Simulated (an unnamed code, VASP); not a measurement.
## Two plane-wave programs on Se

POSCAR

```
Se
1.0
   14.0000000000      0.0000000000      0.0000000000
    0.0000000000     14.4000000000      0.0000000000
    0.0000000000      0.0000000000     14.8000000000
Se
1
Direct
    0.5000000000      0.5000000000      0.5000000000
```

File INCAR.step1:

```
SYSTEM = Se
PREC = Accurate
ENCUT = 520
EDIFF = 1E-5
ISMEAR = -1
SIGMA = 0.01
LREAL = .FALSE.
LASPH = .TRUE.
NELM = 150
ALGO = Normal
ISIF = 2
LWAVE = .TRUE.
ISPIN = 2
MAGMOM = 2
LORBIT = 11
NBANDS = 13
GGA = PE
ISYM = 0
```

Contents of INCAR.step2:

```
SYSTEM = Se
PREC = Accurate
ENCUT = 520
EDIFF = 1E-6
ISMEAR = -1
SIGMA = 0.01
LREAL = .FALSE.
LASPH = .TRUE.
NELM = 150
ALGO = Normal
ISIF = 2
LWAVE = .FALSE.
LCHARG = .TRUE.
ISPIN = 2
MAGMOM = 2
LORBIT = 11
GGA = PE
LHFCALC = .TRUE.
HFSCREEN = 0.2079
PRECFOCK = Normal
LELF = .TRUE.
LVHAR = .TRUE.
NBANDS = 13
ISTART = 1
ISYM = 0
```

The input KPOINTS:

```
Automatic mesh
0
G
  1 1 1
  0 0 0
```

Input for the unnamed code:

```yaml
crystal:
  lattice:
    - [14.0, 0.0, 0.0]
    - [0.0, 14.4, 0.0]
    - [0.0, 0.0, 14.8]
  atoms:
    - { symbol: Se, position: [0.5, 0.5, 0.5], spin: 2.0 }
  symmetry: { detect: false, time_reversal: true }
hamiltonian:
  xc: hse06
  pseudopotentials:
    kind: paw
    paw:
      Se: "pseudopotentials/Se.paw"
basis:
  ecutwfc: 420
  fft_grid_basis: typed
kpoints:
  mp_grid: { grid: [1, 1, 1], shift: [0, 0, 0] }
magnetization:
  spin_polarized: true
scf:
  occupations: { method: fermi_dirac, width: 0.01 }
```

Alike in both runs: task single point; functional HSE06; k mesh 1 × 1 × 1; occupations fermi-dirac, width 0.01 eV; collinear spin.

|  | VASP | unnamed code |
| --- | --- | --- |
| version | VASP 6.6.1 | unnamed code |
| potentials or method | VASP PAW PBE potentials, release 64 (Se) | plane waves (420 eV) with PAW, scalar-relativistic |
| plane-wave cutoff (eV) | 520 | 420 |
| valence electrons in the cell | 6 | 16 |

|  | VASP | unnamed code | unnamed code less VASP |
| --- | --- | --- | --- |
| gap on the k mesh at the Fermi level (eV) | 1.89 | 1.88 | -0.010 |
| net moment per atom (μB) | 2.00 | 2.00 | 0.000 |
| size of the moment on the site where the two differ most (μB) | 1.13 | 2.00 | +0.871 |

Site moments also hang on the region over which each program counts them. VASP's potentials hold 6 valence electrons a cell and the unnamed code's 16, so a difference there can come from the potentials and not from the codes. The unnamed code's warnings: stability check not made.

Time and hardware:

- unnamed code: 17 s of wall time on 4 threads of an Arm Neoverse V1, started by `dft run input.yaml --threads 4 --pin off --max-ram 10240MiB --backend cpu --events-out ev --progress --plain --runs-dir out`.

Each time is that of a single run on a shared host, so it is rough. A run may also have computed things that aren't shown. The unnamed code was a development build.
